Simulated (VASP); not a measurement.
The system is Cu.

```
CELL_PARAMETERS angstrom
1.23864 -4.03089 0.00000
1.23864 4.03089 0.00000
0.00000 0.00000 2.51421
ATOMIC_POSITIONS crystal
Cu 0.13404 0.86596 0.25000
Cu 0.86596 0.13404 0.75000
```

Base run:

- Program: VASP 6.6.1
- Functional: PBE
- Potentials or basis: VASP PAW PBE potentials, release 64 (Cu)
- Cutoff: 520 eV
- k mesh: 18 × 18 × 18
- Occupations: gaussian, width 0.15 eV
- Spin: no spin polarisation

Its results: band gap on the k mesh zero (bands 11 and 12 overlap by 5.56 eV); pressure 0.7 GPa; largest force 0.005 eV/Å.

Task: The run is repeated on the same cell with these changes: k mesh from 18 × 18 × 18 to 20 × 20 × 20; further incar settings from ALGO = Fast; EDIFF = 1e-07; NBANDS = 18 to ALGO = Fast; EDIFF = 1e-06; NBANDS = 18. What comes out?

Result: Band gap on the k mesh zero (bands 11 and 12 overlap by 5.54 eV); pressure 1.4 GPa; largest force 0.003 eV/Å.

Cost: of two timed runs behind this (PBE single point; inputs of 2 atoms), the shorter needed 14 min of wall time and the longer 18 min, on one MPI rank of Intel Xeon 8259CL. Launch command: `mpirun -np 1 vasp_std > vasp.out`. The hosts were shared with other jobs, which can slow a run.
